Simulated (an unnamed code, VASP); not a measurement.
# BaSrHfZrO6 in VASP and in the unnamed code

```
CELL_PARAMETERS angstrom
4.10635 0.00000 0.00000
0.00000 4.10635 0.00000
0.00000 0.00000 24.97448
ATOMIC_POSITIONS crystal
Ba 0.00000 0.00000 0.00027
Ba 0.00000 0.00000 0.16934
Ba 0.00000 0.00000 0.33852
O 0.50000 0.50000 0.00029
O 0.00000 0.50000 0.08471
O 0.50000 0.00000 0.08471
O 0.50000 0.50000 0.16926
O 0.00000 0.50000 0.25380
O 0.50000 0.00000 0.25380
O 0.50000 0.50000 0.33820
O 0.00000 0.50000 0.42407
O 0.50000 0.00000 0.42407
O 0.50000 0.50000 0.50551
O 0.00000 0.50000 0.58768
O 0.50000 0.00000 0.58768
O 0.50000 0.50000 0.66994
O 0.00000 0.50000 0.75205
O 0.50000 0.00000 0.75205
O 0.50000 0.50000 0.83437
O 0.00000 0.50000 0.91519
O 0.50000 0.00000 0.91519
Zr 0.50000 0.50000 0.08482
Zr 0.50000 0.50000 0.25383
Zr 0.50000 0.50000 0.42299
Sr 0.00000 0.00000 0.50571
Sr 0.00000 0.00000 0.67005
Sr 0.00000 0.00000 0.83437
Hf 0.50000 0.50000 0.58776
Hf 0.50000 0.50000 0.75216
Hf 0.50000 0.50000 0.91634
```

Alike in both runs: functional PBEsol; k mesh 6 × 6 × 1; occupations gaussian, width 0.03 eV; no spin polarisation.

The unnamed code relaxed the structure, and its values are those at the end. VASP's run is a single point on that final structure, the one shown.

|  | VASP | unnamed code |
| --- | --- | --- |
| version | VASP 6.6.1 | unnamed code |
| potentials or method | VASP PAW PBE potentials, release 64 (Ba_sv, O, Zr_sv, Sr_sv, Hf_pv), cutoff 520 eV | scalar-relativistic, plane waves, PAW |
| valence electrons in the cell | 234 | 282 |

The unnamed code gave:

```
gap on the k mesh at the Fermi level (eV) : 3.23
least direct gap on the mesh (eV)         : 3.42
rms of the force components (eV/Å)        : 0.002
```

Which values does VASP return?

gap on the k mesh at the Fermi level (eV): 3.18; least direct gap on the mesh (eV): 3.46; rms of the force components (eV/Å): 0.027.

VASP's potentials were made for PBE, not for PBEsol, and the unnamed code warns of the same on its side. With one functional, cell and mesh, what is left measures potentials, basis and numerics. VASP's potentials hold 234 valence electrons a cell and the unnamed code's 282, so a difference there can come from the potentials and not from the codes.

Spin-orbit coupling is off throughout.

Time and hardware:

- unnamed code: 120 s of wall time on 4 threads of an Intel Xeon at 2.7 GHz, started by `dft run input.yaml --threads 4 --pin off --max-ram 12288MiB --backend cpu --events-out ev --progress --plain --runs-dir out`.

Each run was timed once on a shared host, so it is rough. The unnamed code's time covers its whole relaxation, of 5 steps. The unnamed code was a development build. These times show the scale of the cost.
